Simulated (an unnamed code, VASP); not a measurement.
Ge: VASP beside the unnamed code

```xyz
6
Lattice="3.0228 -6.3021 0.0000 3.0228 6.3021 0.0000 0.0000 0.0000 4.0644" Properties=species:S:1:pos:R:3 pbc="T T T"
Ge    1.2488    2.4620    1.0161
Ge    1.2488   -2.4620    3.0483
Ge    4.7968    2.4620    1.0161
Ge    4.7968   -2.4620    3.0483
Ge    3.0228    0.7009    1.0161
Ge    3.0228   -0.7009    3.0483
```

Alike in both runs: task single point; functional PBE; k mesh 8 × 8 × 10; occupations gaussian, width 0.1 eV; no spin polarisation.

|  | VASP | unnamed code |
| --- | --- | --- |
| version | VASP 6.6.1 | unnamed code |
| potentials or method | VASP PAW PBE potentials, release 64 (Ge_d) | scalar-relativistic, plane waves, PAW |
| plane-wave cutoff (eV) | 520 | 420 |
| valence electrons in the cell | 84 | 84 |

```csv
,VASP,unnamed code,unnamed code less VASP
gap on the k mesh at the Fermi level (eV),none,none,-
pressure (GPa),0.0,0.0,+0.03
```

A gap of «none» marks a metal or a gap that the smearing closes.

Cost of the runs:

- unnamed code: 58 s of wall time on 4 threads of an Arm Neoverse V2, started by `dft run input.yaml --threads 4 --pin off --max-ram 8192MiB --backend cpu --events-out ev --progress --plain --runs-dir out`.

Each run was timed once on a shared host, so it is rough. A run may also have computed things that aren't shown. The unnamed code was a development build.
